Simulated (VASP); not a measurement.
# MgF2 (P4_2/mnm) in VASP: single point with PBEsol

Aim: the single point of MgF2 with PBEsol.

Everything below comes from runs of VASP 6.6.1. Logs are shortened: lines on timing, memory, paths and dates and some standing lists are left out, and cuts for length are marked.

### 1 The cell of the first run

Symmetry: P4_2/mnm, No. 136, tetragonal system. Conventional cell: a = 4.625 Å, b = 4.625 Å, c = 3.052 Å, α = 90.00°, β = 90.00°, γ = 90.00°. Within 2.6 Å of Mg (site symmetry mmm) lie 6 F at 1.98 to 2.00 Å. F (site symmetry m2m) has 3 Mg at 1.98 to 2.00 Å and 1 F at 2.58 Å within 2.6 Å.

### 2 Single point, PBEsol

The input, INCAR:

```
PREC = Accurate ; ENCUT = 840
EDIFF = 1E-6 ; ISMEAR = 0
SIGMA = 0.01 ; LREAL = F
LASPH = T ; NELM = 120
ALGO = Normal ; ISIF = 2
LWAVE = F ; LCHARG = F
GGA = PS ; NBANDS = 33
GGA_COMPAT = F
```

The input, KPOINTS:

```
regular mesh
0
Gamma
  4 4 6
```

The input, POSCAR:

```
MgF2
1.0
    4.6250000000      0.0000000000      0.0000000000
    0.0000000000      4.6250000000      0.0000000000
    0.0000000000      0.0000000000      3.0520000000
Mg F
2 4
Direct
    0.0000000000      0.0000000000      0.0000000000
    0.5000000000      0.5000000000      0.5000000000
    0.3030000000      0.3030000000      0.0000000000
    0.1970000000      0.8030000000      0.5000000000
    0.6970000000      0.6970000000      0.0000000000
    0.8030000000      0.1970000000      0.5000000000
```

Potentials or basis: VASP PAW PBE potentials, release 64 (Mg_sv, F).

Run with:

```console
$ cat potpaw_PBE.64/Mg_sv/POTCAR potpaw_PBE.64/F/POTCAR > POTCAR
$ mpirun -np 1 vasp_std > vasp.out
```

OUTCAR:

```text
PREC = Accurate
   ENCUT = 840
   EDIFF = 1E-6
   ISMEAR = 0
   LREAL = F
   LASPH = T
   NELM = 120
   ISIF = 2
   GGA = PS

 ion  position               nearest neighbor table
   1  0.000  0.000  0.000-   3 1.98   5 1.98   4 2.00   6 2.00   4 2.00   6 2.00
   2  0.500  0.500  0.500-   4 1.98   6 1.98   5 2.00   3 2.00   3 2.00   5 2.00
   3  0.303  0.303  0.000-   1 1.98   2 2.00   2 2.00
   4  0.197  0.803  0.500-   2 1.98   1 2.00   1 2.00
   5  0.697  0.697  0.000-   1 1.98   2 2.00   2 2.00
   6  0.803  0.197  0.500-   2 1.98   1 2.00   1 2.00

  LATTYP: Found a simple tetragonal cell.
 ALAT       =     4.6250000000
 C/A-ratio  =     0.6598918919

  Lattice vectors:

 A1 = (   4.6250000000,   0.0000000000,   0.0000000000)
 A2 = (   0.0000000000,   4.6250000000,   0.0000000000)
 A3 = (   0.0000000000,   0.0000000000,   3.0520000000)

Analysis of symmetry for initial positions (statically):
=====================================================================
 Subroutine PRICEL returns:
 Original cell was already a primitive cell.

 Routine SETGRP: Setting up the symmetry group for a
 simple tetragonal supercell.

 Subroutine GETGRP returns: Found 16 space group operations
 (whereof  8 operations were pure point group operations)
 out of a pool of 16 trial point group operations.

The static configuration has the point symmetry D_2h.
 The point group associated with its full space group is D_4h.

Analysis of symmetry for dynamics (positions and initial velocities):
=====================================================================
 Subroutine PRICEL returns:
 Original cell was already a primitive cell.

 Routine SETGRP: Setting up the symmetry group for a
 simple tetragonal supercell.

 Subroutine GETGRP returns: Found 16 space group operations
 (whereof  8 operations were pure point group operations)
 out of a pool of 16 trial point group operations.

The dynamic configuration has the point symmetry D_2h.
 The point group associated with its full space group is D_4h.

 Subroutine INISYM returns: Found 16 space group operations
 (whereof  8 operations are pure point group operations),
 and found     1 'primitive' translations

----------------------------------------------------------------------------------------

                                     Primitive cell

  volume of cell :      65.2842

  direct lattice vectors                    reciprocal lattice vectors
     4.625000000  0.000000000  0.000000000     0.216216216  0.000000000  0.000000000
     0.000000000  4.625000000  0.000000000     0.000000000  0.216216216  0.000000000
     0.000000000  0.000000000  3.052000000     0.000000000  0.000000000  0.327653997

  length of vectors
     4.625000000  4.625000000  3.052000000     0.216216216  0.216216216  0.327653997

  position of ions in fractional coordinates (direct lattice)
     0.000000000  0.000000000  0.000000000
     0.500000000  0.500000000  0.500000000
     0.303000000  0.303000000  0.000000000
     0.197000000  0.803000000  0.500000000
     0.697000000  0.697000000  0.000000000
     0.803000000  0.197000000  0.500000000

  ion indices of the primitive-cell ions
   primitive index   ion index
                 1           1
                 2           2
                 3           3
                 4           4
                 5           5
                 6           6

----------------------------------------------------------------------------------------

 KPOINTS: regular mesh

Automatic generation of k-mesh.
 Grid dimensions read from file:
 generate k-points for:    4    4    6

 Generating k-lattice:

  Cartesian coordinates                     Fractional coordinates (reciprocal lattice)
     0.054054054  0.000000000  0.000000000     0.250000000  0.000000000  0.000000000
     0.000000000  0.054054054  0.000000000     0.000000000  0.250000000  0.000000000
     0.000000000  0.000000000  0.054609000     0.000000000  0.000000000  0.166666667

  Length of vectors
     0.054054054  0.054054054  0.054609000

  Shift w.r.t. Gamma in fractional coordinates (k-lattice)
     0.000000000  0.000000000  0.000000000

 Subroutine IBZKPT returns following result:
 ===========================================

 Found     24 irreducible k-points:

 Following reciprocal coordinates:
            Coordinates               Weight
  0.000000  0.000000  0.000000      1.000000
  0.250000  0.000000  0.000000      4.000000
  0.500000  0.000000  0.000000      2.000000
  0.250000  0.250000  0.000000      4.000000
  0.500000  0.250000  0.000000      4.000000
  0.500000  0.500000  0.000000      1.000000
[... 16 lines left out ...]
  0.500000  0.250000  0.500000      4.000000
  0.500000  0.500000  0.500000      1.000000
   k-points           NKPTS =     24   k-points in BZ     NKDIM =     24   number of bands    NBANDS=     33
   number of dos      NEDOS =    301   number of ions     NIONS =      6
   total plane-waves  NPLWV =  69120
   dimension x,y,z NGX =    48 NGY =   48 NGZ =   30
   dimension x,y,z NGXF=    96 NGYF=   96 NGZF=   60
   ions per type =               2   4
   NGX,Y,Z   is equivalent  to a cutoff of  17.25, 17.25, 16.34 a.u.
   NGXF,Y,Z  is equivalent  to a cutoff of  34.51, 34.51, 32.68 a.u.
 SYSTEM =  unknown system
   PREC   = accura    normal or accurate (medium, high low for compatibility)
   ISTART =      0    job   : 0-new  1-cont  2-samecut
   ICHARG =      2    charge: 1-file 2-atom 10-const
   ISPIN  =      1    spin polarized calculation?
   LNONCOLLINEAR =      F non collinear calculations
   LSORBIT =      F    spin-orbit coupling
   LASPH  =      T    aspherical Exc in radial PAW
   ENCUT  =  840.0 eV  61.74 Ry    7.86 a.u.  10.93 10.93  7.21*2*pi/ulx,y,z
   NELM   =    120;   NELMIN=  2; NELMDL= -5     # of ELM steps
   EDIFF  = 0.1E-05   stopping-criterion for ELM
   LREAL  =      F    real-space projection
   EDIFFG = 0.1E-04   stopping-criterion for IOM
   NSW    =      0    number of steps for IOM
   IBRION =     -1    ionic relax: 0-MD 1-quasi-New 2-CG
   NFREE  =      0    steps in history (QN), initial steepest desc. (CG)
   ISIF   =      2    stress and relaxation
   ISYM   =      2    0-nonsym 1-usesym 2-fastsym
   POTIM  = 0.5000    time-step for ionic-motion
   TEBEG  =    0.0;   TEEND  =   0.0 temperature during run
   PSTRESS=    0.0 pullay stress
   NELECT =      48.0000    total number of electrons
   NUPDOWN=      -1.0000    fix difference up-down
   EMIN   =  10.00;   EMAX   =-10.00  energy-range for DOS
   EFERMI =   0.00;   METHOD = LEGACY
   ISMEAR =     0;   SIGMA  =   0.01  broadening in eV -4-tet -1-fermi 0-gaus
   EFERMI_NEDOS =   21; number of points for ismear=-14 and -15
   IALGO  =     38    algorithm
   IMIX   =      4    mixing-type and parameters
     AMIX     =   0.40;   BMIX     =  1.00
     AMIX_MAG =   1.60;   BMIX_MAG =  1.00
  volume/ion in A,a.u.               =      10.88        73.43
  Fermi-wavevector in a.u.,A,eV,Ry     =   1.477585  2.792231 29.705035  2.183258
  Thomas-Fermi vector in A             =   2.591971
   LORBIT       =      0    0 simple, 1 ext, 2 COOP (PROOUT), +10 PAW based schemes
   GGA     = PS    functional components
   LHFCALC =     F    Hartree Fock is set to
   AEXX    =    0.0000 exact exchange contribution
   IVDW    =     0    specifies the selected vdW correction
   LEPSILON=     F    determine dielectric tensor
   LRPA    =     F    only Hartree local field effects (RPA)
 non-spin polarized calculation
 Gauss-broadening in eV      SIGMA  =   0.01
  energy-cutoff  :      840.00
  volume of cell :       65.28
 maximum number of plane-waves:      3628
 NGX is ok and might be reduce to    48

 number of electron      48.0000013 magnetization

 Free energy of the ion-electron system (eV)
  ---------------------------------------------------
  ext. energy  EPLUGINS =         0.00000000
  ---------------------------------------------------
  free energy    TOTEN  =       -32.52154603 eV

  energy without entropy =      -32.52154603  energy(sigma->0) =      -32.52154603

 E-fermi :  -1.3095     XC(G=0): -10.1586

 val. band max:       -1.4631374520   @ k =   0.0000   0.0000   0.0000
 cond. band min:       5.4746122513   @ k =   0.0000   0.0000   0.0000
 fundamental gap:      6.9377497032
 Fermi energy:        -1.3095340934

 k-point     1 :       0.0000    0.0000    0.0000
  band No.  band energies     occupation
      1     -71.8630      2.00000
      2     -71.8616      2.00000
      3     -38.8411      2.00000
      4     -38.8411      2.00000
      5     -38.8153      2.00000
      6     -38.8153      2.00000
[... 25 lines left out ...]
     32      16.8868      0.00000
     33      16.8868      0.00000

 k-point     2 :       0.2500    0.0000    0.0000
  band No.  band energies     occupation
      1     -71.8627      2.00000
      2     -71.8619      2.00000
      3     -38.8396      2.00000
      4     -38.8395      2.00000
      5     -38.8170      2.00000
      6     -38.8169      2.00000
[... 25 lines left out ...]
     32      16.3978      0.00000
     33      16.9673      0.00000

 k-point     3 :       0.5000    0.0000    0.0000
  band No.  band energies     occupation
      1     -71.8623      2.00000
      2     -71.8623      2.00000
      3     -38.8376      2.00000
      4     -38.8376      2.00000
      5     -38.8190      2.00000
      6     -38.8190      2.00000
[... 25 lines left out ...]
     32      15.9578      0.00000
     33      16.7927      0.00000

 k-point     4 :       0.2500    0.2500    0.0000
  band No.  band energies     occupation
      1     -71.8627      2.00000
      2     -71.8621      2.00000
      3     -38.8416      2.00000
      4     -38.8376      2.00000
      5     -38.8190      2.00000
      6     -38.8150      2.00000
[... 25 lines left out ...]
     32      16.7203      0.00000
     33      16.7856      0.00000

 k-point     5 :       0.5000    0.2500    0.0000
  band No.  band energies     occupation
      1     -71.8623      2.00000
      2     -71.8623      2.00000
      3     -38.8400      2.00000
      4     -38.8400      2.00000
      5     -38.8167      2.00000
      6     -38.8167      2.00000
[... 604 lines left out ...]
 k-point    22 :       0.2500    0.2500    0.5000
  band No.  band energies     occupation
      1     -71.8599      2.00000
      2     -71.8599      2.00000
      3     -38.8582      2.00000
      4     -38.8569      2.00000
      5     -38.8269      2.00000
      6     -38.8267      2.00000
[... 25 lines left out ...]
     32      14.8321      0.00000
     33      15.1824      0.00000

 k-point    23 :       0.5000    0.2500    0.5000
  band No.  band energies     occupation
      1     -71.8600      2.00000
      2     -71.8600      2.00000
      3     -38.8576      2.00000
      4     -38.8576      2.00000
      5     -38.8269      2.00000
      6     -38.8269      2.00000
[... 25 lines left out ...]
     32      13.9716      0.00000
     33      15.7820      0.00000

 k-point    24 :       0.5000    0.5000    0.5000
  band No.  band energies     occupation
      1     -71.8600      2.00000
      2     -71.8600      2.00000
      3     -38.8567      2.00000
      4     -38.8567      2.00000
      5     -38.8270      2.00000
      6     -38.8270      2.00000
[... 25 lines left out ...]
     32      13.4477      0.00000
     33      16.3867      0.00000

------------------------ aborting loop because EDIFF is reached ----------------------------------------

  FORCE on cell =-STRESS in cart. coord.  units (eV):
  Direction    XX          YY          ZZ          XY          YZ          ZX
  --------------------------------------------------------------------------------------
  -------------------------------------------------------------------------------------
  Total        0.3812100      0.3812100      0.5072039     -0.0000000      0.0000000      0.0000000
  in kB        9.3554981      9.3554981     12.4475865     -0.0000000      0.0000000      0.0000000
  external PRESSURE =      10.3861943 kB  Pullay stress =       0.0000000 kB

 VOLUME and BASIS-vectors are now :
 -----------------------------------------------------------------------------
  energy-cutoff  :      840.00
  volume of cell :       65.28
      direct lattice vectors                 reciprocal lattice vectors
     4.625000000  0.000000000  0.000000000     0.216216216  0.000000000  0.000000000
     0.000000000  4.625000000  0.000000000     0.000000000  0.216216216  0.000000000
     0.000000000  0.000000000  3.052000000     0.000000000  0.000000000  0.327653997

 POSITION                                       TOTAL-FORCE (eV/Angst)
 -----------------------------------------------------------------------------------
      0.00000      0.00000      0.00000         0.000000      0.000000      0.000000
      2.31250      2.31250      1.52600         0.000000      0.000000      0.000000
      1.40137      1.40137      0.00000         0.003616      0.003616      0.000000
      0.91113      3.71387      1.52600        -0.003616      0.003616      0.000000
      3.22363      3.22363      0.00000        -0.003616     -0.003616      0.000000
      3.71387      0.91113      1.52600         0.003616     -0.003616      0.000000
 -----------------------------------------------------------------------------------
    total drift:                               -0.000000      0.000000     -0.000000

  FREE ENERGIE OF THE ION-ELECTRON SYSTEM (eV)
  ---------------------------------------------------
  free  energy   TOTEN  =       -32.5215460347 eV

  energy  without entropy=      -32.5215460347  energy(sigma->0) =      -32.52154603
```

Wall time 78 s (1 thread of AMD EPYC 7R13 (Zen 3), shared host); peak memory 0.25 GiB.

What came out:

- Free energy: -32.5215 eV
- Pressure: 1.0 GPa
- Largest force: 0.005 eV/Å
- Band gap on the k mesh: 6.94 eV

Forces in eV/Å, atoms in the order of the input:
```
Mg   0.000  0.000  0.000
Mg   0.000  0.000  0.000
F    0.004  0.004  0.000
F   -0.004  0.004  0.000
F   -0.004 -0.004  0.000
F    0.004 -0.004  0.000
```

Caveat: the PAW data sets were made with another functional, which shifts forces and pressure a little.
